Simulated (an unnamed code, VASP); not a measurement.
## One calculation of CdH2O2, two programs

```xyz
5
Lattice="3.5683 0.0000 0.0000 -1.7841 3.0902 0.0000 0.0000 0.0000 4.7126" Properties=species:S:1:pos:R:3 pbc="T T T"
Cd    0.0000    0.0000    0.0000
H     1.7841    1.0301    2.5965
H     0.0000    2.0601    2.1162
O     1.7841    1.0301    3.5786
O     0.0000    2.0601    1.1340
```

Change from the starting cell: strain +0.015 along x and y, +0.015 along z, atoms carried along.

Alike in both runs: task single point; functional PBEsol; k mesh 9 × 9 × 6; occupations gaussian, width 0.05 eV; no spin polarisation.

|  | VASP | unnamed code |
| --- | --- | --- |
| version | VASP 6.6.1 | unnamed code |
| potentials or method | VASP PAW PBE potentials, release 64 (Cd, H, O) | scalar-relativistic, plane waves, PAW |
| plane-wave cutoff (eV) | 520 | 420 |
| valence electrons in the cell | 26 | 34 |

VASP gave:

```
gap on the k mesh at the Fermi level (eV)                     : 1.49
least direct gap on the mesh (eV)                             : 1.82
pressure (GPa)                                                : -4.5
traceless stress, the component that is largest in VASP (GPa) : 0.19
rms of the force components (eV/Å)                            : 0.112
```

**Question.** What did the unnamed code give for the same quantities?

**Answer.** gap on the k mesh at the Fermi level (eV): 1.50; least direct gap on the mesh (eV): 1.83; pressure (GPa): -5.1; traceless stress, the component that is largest in VASP (GPa): -0.17; rms of the force components (eV/Å): 0.114.

VASP's potentials were made for PBE, not for PBEsol. Atom by atom the forces differ by 0.051 eV/Å (rms over components). VASP's potentials hold 26 valence electrons a cell and the unnamed code's 34, so a difference there can come from the potentials and not from the codes.
